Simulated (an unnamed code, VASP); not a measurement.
# Two plane-wave programs on MgO2

```xyz
12
Lattice="7.6219 0.0000 0.0000 0.0000 3.1514 0.0000 0.0000 0.0000 4.8853" Properties=species:S:1:pos:R:3 pbc="T T T"
Mg    0.9629    0.7878    6.3232
Mg    6.6589    2.3635   -1.4379
Mg    2.8480    2.3635    3.8806
Mg    4.7739    0.7878    1.0047
O     5.3855    0.7878   -1.9360
O     2.2363    2.3635    6.8213
O     6.0473    2.3635    0.5067
O     1.5746    0.7878    4.3786
O     8.0268    0.7878    3.4806
O    -0.4050    2.3635    1.4047
O     3.4059    2.3635    1.0379
O     4.2159    0.7878    3.8473
```

Alike in both runs: task single point; functional PBEsol; k mesh 4 × 8 × 6; occupations gaussian, width 0.02 eV; no spin polarisation.

|  | VASP | unnamed code |
| --- | --- | --- |
| version | VASP 6.6.1 | unnamed code |
| potentials or method | VASP PAW PBE potentials, release 64 (Mg_sv, O) | scalar-relativistic, plane waves, PAW |
| plane-wave cutoff (eV) | 840 | 420 |
| valence electrons in the cell | 88 | 88 |

|  | VASP | unnamed code | unnamed code less VASP |
| --- | --- | --- | --- |
| gap on the k mesh at the Fermi level (eV) | 3.01 | 3.04 | +0.025 |
| least direct gap on the mesh (eV) | 3.04 | 3.06 | +0.025 |
| pressure (GPa) | 0.4 | 0.0 | -0.44 |
| traceless stress, the component that is largest in VASP (GPa) | -0.46 | -0.03 | +0.426 |
| rms of the force components (eV/Å) | 0.065 | 0.000 | -0.0646 |

VASP's potentials were made for PBE, not for PBEsol. Atom by atom the forces differ by 0.065 eV/Å (rms over components).

Run times:

- unnamed code: 41 s of wall time on 2 threads of an Arm Neoverse V1, started by `dft run input.yaml --threads 2 --pin off --max-ram 5120MiB --backend cpu --events-out ev --progress --plain --runs-dir out`.

Each run was timed once on a host shared with other jobs, which can slow it. A time includes anything else that the run computed. The unnamed code was a development build. These times show the scale of the cost.
